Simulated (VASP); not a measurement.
CoPtO2:

```xyz
4
Lattice="1.4274 0.8241 5.9611 -1.4274 0.8241 5.9611 0.0000 -1.6482 5.9611" Properties=species:S:1:pos:R:3 pbc="T T T"
Co    0.0000    0.0000    8.9416
Pt    0.0000    0.0000    0.0000
O     0.0000    0.0000   15.8741
O     0.0000    0.0000    2.0091
```

Base run:

```yaml
Program: VASP 6.6.1
Functional: LDA
Potentials_or_basis: VASP PAW LDA potentials, release 64 (Co, Pt, O)
Cutoff: 520 eV
k_mesh: 18 × 18 × 18
Occupations: gaussian, width 0.1 eV
Spin: no spin polarisation
```

Its results: pressure -16.6 GPa; largest force 0.165 eV/Å.

Problem. The run is repeated on the same cell with these changes: functional from LDA to PBE; potentials or basis from VASP PAW LDA potentials, release 64 (Co, Pt, O) to VASP PAW PBE potentials, release 64 (Co, Pt, O). What comes out?

Solution. Pressure 0.1 GPa; largest force 0.019 eV/Å.

Caveats: an odd number of electrons without spin polarisation forces a metal; a magnetic or distorted state may lie lower; the run has no spin polarisation.

Wall-clock times with 4 atoms in the input: PBE single point, 21 min on one MPI rank of Intel Xeon 6975P-C (Granite Rapids); LDA single point, 36 min on one MPI rank of Intel Xeon 6975P-C. Launch command: `mpirun -np 1 vasp_std > vasp.out`. Each time covers all that its run computed. The hosts were shared with other jobs.
